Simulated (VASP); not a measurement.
# Al2O3 (Cmc2_1) in VASP: notebook, part 2 of 2

VASP 6.6.1.

**4. Single point, PBE**

This run uses another cell than the first one, of 13.56 Å³/atom.

Contents of INCAR:

```
PREC     = Accurate       # precision mode
ENCUT    = 600            # plane-wave cutoff, eV
EDIFF    = 1E-6           # SCF threshold, eV
ISMEAR   = -1             # smearing method
SIGMA    = 0.05           # smearing width, eV
LREAL    = F              # projectors in reciprocal space
LASPH    = T              # aspherical terms in the spheres
NELM     = 120            # most SCF steps
ALGO     = Normal         # electronic algorithm
ISIF     = 2              # what is computed and relaxed
LWAVE    = F              # write WAVECAR
LCHARG   = F              # write CHGCAR
GGA      = PE             # functional
NBANDS   = 35             # bands
GGA_COMPAT= F
```

Contents of KPOINTS:

```
regular mesh
0
Gamma
  6 6 6
```

Contents of POSCAR:

```
Al2O3
1.0
    4.8733977971     -2.7885587218      0.0000000000
    4.8733977971      2.7885587218      0.0000000000
    0.0000000000      0.0000000000      4.9888148524
Al O
4 6
Direct
    0.0087144783      0.3279960798      0.9318637484
    0.6720039202      0.9912855217      0.9318637484
    0.3279960798      0.0087144783      0.4318637484
    0.9912855217      0.6720039202      0.4318637484
    0.2165283417      0.7834716583      0.4863294114
    0.1029965999      0.3416097816      0.5888415459
    0.6583902184      0.8970034001      0.5888415459
    0.3416097816      0.1029965999      0.0888415459
    0.8970034001      0.6583902184      0.0888415459
    0.7834716583      0.2165283417      0.9863294114
```

Potentials or basis: VASP PAW PBE potentials, release 64 (Al, O).

Run with:

```sh
> cat potpaw_PBE.64/Al/POTCAR potpaw_PBE.64/O/POTCAR > POTCAR
> mpirun -np 1 vasp_std > vasp.out
```

OUTCAR:

```text
PREC = Accurate
   ENCUT = 600
   EDIFF = 1E-6
   ISMEAR = -1
   LREAL = F
   LASPH = T
   NELM = 120
   ISIF = 2
   GGA = PE

 ion  position               nearest neighbor table
   1  0.009  0.328  0.932-  10 1.69   6 1.80   9 1.81   8 1.82   3 3.06   3 3.06   4 3.13   4 3.13
                             2 3.21   2 3.21   2 3.28
   2  0.672  0.991  0.932-  10 1.69   7 1.80   8 1.81   9 1.82   4 3.06   4 3.06   3 3.13   3 3.13
                             1 3.21   1 3.21   1 3.28
   3  0.328  0.009  0.432-   5 1.69   8 1.80   7 1.81   6 1.82   1 3.06   1 3.06   2 3.13   2 3.13
                             4 3.21   4 3.21   4 3.28
   4  0.991  0.672  0.432-   5 1.69   9 1.80   6 1.81   7 1.82   2 3.06   2 3.06   1 3.13   1 3.13
                             3 3.21   3 3.21   3 3.28
   5  0.217  0.783  0.486-   3 1.69   4 1.69
   6  0.103  0.342  0.589-   1 1.80   4 1.81   3 1.82
   7  0.658  0.897  0.589-   2 1.80   3 1.81   4 1.82
   8  0.342  0.103  0.089-   3 1.80   2 1.81   1 1.82
   9  0.897  0.658  0.089-   4 1.80   1 1.81   2 1.82
  10  0.783  0.217  0.986-   1 1.69   2 1.69

  LATTYP: Found a base centered orthorhombic cell.
 ALAT       =     5.5771174436
 B/A-ratio  =     1.7476403703
 C/A-ratio  =     0.8945149359

  Lattice vectors:

 A1 = (  -4.8733977971,  -2.7885587218,   0.0000000000)
 A2 = (   4.8733977971,  -2.7885587218,   0.0000000000)
 A3 = (   0.0000000000,   0.0000000000,   4.9888148524)

Analysis of symmetry for initial positions (statically):
=====================================================================
 Subroutine PRICEL returns:
 Original cell was already a primitive cell.

 Routine SETGRP: Setting up the symmetry group for a
 base centered orthorhombic supercell.

 Subroutine GETGRP returns: Found  4 space group operations
 (whereof  2 operations were pure point group operations)
 out of a pool of  8 trial point group operations.

The static configuration has the point symmetry C_1h.
 The point group associated with its full space group is C_2v.
[... 156 lines left out ...]
   LHFCALC =     F    Hartree Fock is set to
   AEXX    =    0.0000 exact exchange contribution
   IVDW    =     0    specifies the selected vdW correction
   LEPSILON=     F    determine dielectric tensor
   LRPA    =     F    only Hartree local field effects (RPA)
 non-spin polarized calculation
  energy-cutoff  :      600.00
  volume of cell :      135.59
 maximum number of plane-waves:      4548
 NGX is ok and might be reduce to    48
   NGX = 23   NGY = 23   NGZ = 19

 number of electron      48.0000001 magnetization

 Free energy of the ion-electron system (eV)
  ---------------------------------------------------
  ext. energy  EPLUGINS =         0.00000000
  ---------------------------------------------------
  free energy    TOTEN  =       -74.38883917 eV

  energy without entropy =      -74.38883917  energy(sigma->0) =      -74.38883917

 E-fermi :   2.5681     XC(G=0):  -8.8730

 val. band max:        1.4405771707   @ k =   0.0000   0.0000   0.0000
 cond. band min:       5.6044281091   @ k =   0.0000   0.0000   0.0000
 fundamental gap:      4.1638509384
 Fermi energy:         2.5681300911

 k-point     1 :       0.0000    0.0000    0.0000
  band No.  band energies     occupation
      1     -17.0329      2.00000
      2     -15.9665      2.00000
      3     -15.9437      2.00000
      4     -15.8332      2.00000
      5     -14.3219      2.00000
      6     -14.2957      2.00000
[... 901 lines left out ...]
     34      12.5492      0.00000
     35      13.0015      0.00000

 [... further k-points ...]

------------------------ aborting loop because EDIFF is reached ----------------------------------------

  FORCE on cell =-STRESS in cart. coord.  units (eV):
  Direction    XX          YY          ZZ          XY          YZ          ZX
  --------------------------------------------------------------------------------------
  -------------------------------------------------------------------------------------
  Total       -0.1050803     -0.2718470     -0.2688963      0.0000000      0.0000000      0.0000000
  in kB       -1.2416320     -3.2121523     -3.1772859      0.0000000      0.0000000      0.0000000
  external PRESSURE =      -2.5436901 kB  Pullay stress =       0.0000000 kB

 VOLUME and BASIS-vectors are now :
 -----------------------------------------------------------------------------
  energy-cutoff  :      600.00
  volume of cell :      135.59
      direct lattice vectors                 reciprocal lattice vectors
     4.873397797 -2.788558722  0.000000000     0.102597822 -0.179304096  0.000000000
     4.873397797  2.788558722  0.000000000     0.102597822  0.179304096  0.000000000
     0.000000000  0.000000000  4.988814852     0.000000000  0.000000000  0.200448409

 POSITION                                       TOTAL-FORCE (eV/Angst)
 -----------------------------------------------------------------------------------
      1.64092      0.89034      4.64890         0.023509      0.002677      0.002689
      8.10587      0.89034      4.64890        -0.023509      0.002677      0.002689
      1.64092     -0.89034      2.15449         0.023509     -0.002677      0.002689
      8.10587     -0.89034      2.15449        -0.023509     -0.002677      0.002689
      4.87340      1.58095      2.42621         0.000000     -0.002271      0.000764
      2.16674      0.66539      2.93762         0.005828      0.002402     -0.003071
      7.58005      0.66539      2.93762        -0.005828      0.002402     -0.003071
      2.16674     -0.66539      0.44321         0.005828     -0.002402     -0.003071
      7.58005     -0.66539      0.44321        -0.005828     -0.002402     -0.003071
      4.87340     -1.58095      4.92061         0.000000      0.002271      0.000764
 -----------------------------------------------------------------------------------
    total drift:                                0.000000      0.000000      0.000972

  FREE ENERGIE OF THE ION-ELECTRON SYSTEM (eV)
  ---------------------------------------------------
  free  energy   TOTEN  =       -74.3888391733 eV

  energy  without entropy=      -74.3888391732  energy(sigma->0) =      -74.38883917
```

OSZICAR:

```text
N       E                     dE             d eps       ncg     rms          rms(c)
DAV:   1     0.281405739450E+03    0.28141E+03   -0.25622E+04  3640   0.138E+03
DAV:   2    -0.631810346387E+02   -0.34459E+03   -0.33053E+03  4753   0.290E+02
DAV:   3    -0.856459785970E+02   -0.22465E+02   -0.22352E+02  4652   0.785E+01
DAV:   4    -0.859061713689E+02   -0.26019E+00   -0.25996E+00  4384   0.952E+00
DAV:   5    -0.859101392248E+02   -0.39679E-02   -0.39666E-02  4583   0.117E+00    0.202E+01
DAV:   6    -0.743710704495E+02    0.11539E+02   -0.44342E+01  4316   0.342E+01    0.736E+00
DAV:   7    -0.743761046290E+02   -0.50342E-02   -0.10432E+00  4173   0.507E+00    0.386E+00
DAV:   8    -0.743731750894E+02    0.29295E-02   -0.13680E-01  4442   0.286E+00    0.829E-01
DAV:   9    -0.743855901414E+02   -0.12415E-01   -0.35362E-02  4168   0.112E+00    0.365E-01
DAV:  10    -0.743872698343E+02   -0.16797E-02   -0.18048E-03  4314   0.255E-01    0.251E-01
DAV:  11    -0.743887930814E+02   -0.15232E-02   -0.16184E-03  3919   0.264E-01    0.420E-02
DAV:  12    -0.743888216450E+02   -0.28564E-04   -0.14436E-04  4448   0.842E-02    0.167E-02
DAV:  13    -0.743888392571E+02   -0.17612E-04   -0.68325E-05  3937   0.477E-02    0.130E-02
DAV:  14    -0.743888389665E+02    0.29060E-06   -0.15892E-05  4368   0.281E-02    0.208E-03
DAV:  15    -0.743888391733E+02   -0.20675E-06   -0.11317E-06  2985   0.675E-03
   1 F= -.74388839E+02 E0= -.74388839E+02  d E =-.879770E-10
```

It took 5.3 min on 1 thread of Oxide Virtual Turin-like, shared host; peak memory 0.38 GiB.

Results:

```yaml
Free_energy: -74.3888 eV
Pressure: -0.3 GPa
Largest_force: 0.024 eV/Å
Band_gap_on_the_k_mesh: 4.16 eV
```

Forces on the atoms (eV/Å):
```
Al   0.024  0.003  0.003
Al  -0.024  0.003  0.003
Al   0.024 -0.003  0.003
Al  -0.024 -0.003  0.003
O    0.000 -0.002  0.001
O    0.006  0.002 -0.003
O   -0.006  0.002 -0.003
O    0.006 -0.002 -0.003
O   -0.006 -0.002 -0.003
O    0.000  0.002  0.001
```

A k mesh can miss the band edges.

**5. The runs side by side**

| level | cell | gap on the mesh (eV) | pressure (GPa) | largest force (eV/Å) |
| --- | --- | --- | --- | --- |
| RPBE+D3(BJ) | a = 5.512, b = 5.512, c = 4.820 Å, angles 90.0, 90.0, 58.7°, 10 atoms, atomic positions A | 4.63 | -0.7 | 0.03 |
| PBE | a = 5.564, b = 5.564, c = 4.925 Å, angles 90.0, 90.0, 59.3°, 10 atoms, atomic positions B | 4.35 | 4.4 | 0.18 |
| PBE | a = 5.615, b = 5.615, c = 4.989 Å, angles 90.0, 90.0, 59.6°, 10 atoms, atomic positions C | 4.16 | -0.3 | 0.02 |

Alike in all rows: task single point; potentials or basis VASP PAW PBE potentials, release 64 (Al, O); no spin polarisation; k mesh 6 × 6 × 6; cutoff (eV) 600; smearing fermi-dirac 0.05 eV.

Caveats: the PAW data sets were made with another functional, which shifts forces and pressure a little (at least some runs); the cell stands under pressure (at least some runs).

Absolute energies hang on the potentials; compare differences alone.
